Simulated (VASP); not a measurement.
Runs of VASP 6.6.1 on RaF2. The structure is that of space group Fm-3m (No. 225), or close to it. The cells are those of the table. 

```csv
level,cell,smearing,gap on the mesh (eV),pressure (GPa)
PBE,"a = 4.533 Å, angles 60.0°, 3 atoms",fermi-dirac 0.05 eV,(a),0.7
PBE,"a = 4.503 Å, angles 60.0°, 3 atoms",fermi-dirac 0.05 eV,6.08,1.8
PBE,"a = 4.442 Å, angles 60.0°, 3 atoms",fermi-dirac 0.05 eV,6.22,4.4
PBEsol,"a = 4.473 Å, angles 60.0°, 3 atoms",gaussian 0.01 eV,6.02,0.0
PBE,"a = 4.591 Å, angles 60.0°, 3 atoms",fermi-dirac 0.05 eV,(c),-1.2
PBEsol,"a = 4.503 Å, angles 60.0°, 3 atoms",gaussian 0.01 eV,(b),-1.0
```

Alike in all rows: task single point; potentials or basis VASP PAW PBE potentials, release 64 (Ra_sv, F); no spin polarisation; k mesh 7 × 7 × 7; cutoff (eV) 520.

Q: Fill in the values left out.

A: (a) 6.00; (b) 5.95; (c) 5.86.

Caveats: spin-orbit coupling is left out, which moves the levels of the heavy elements; an odd mesh through Γ misses points on the zone boundary, where band edges can lie; the PAW data sets were made with another functional, which shifts forces and pressure a little (at least some runs); the cell stands under pressure (at least some runs).

A k mesh can miss the band edges, and the runs leave out spin-orbit coupling on Ra.

Wall times with 3 atoms in the input: PBEsol single point (2 runs), 31 to 41 s each on one MPI rank of Intel Xeon Platinum 8259CL (Skylake/Cascade Lake); PBE single point (4 runs), 27 to 40 s each on one MPI rank of Intel Xeon 6975P-C (Granite Rapids). Launch command: `mpirun -np 1 vasp_std > vasp.out`. The times give a sense of scale, and aren't a controlled comparison. The hosts were shared, so the times are rough.
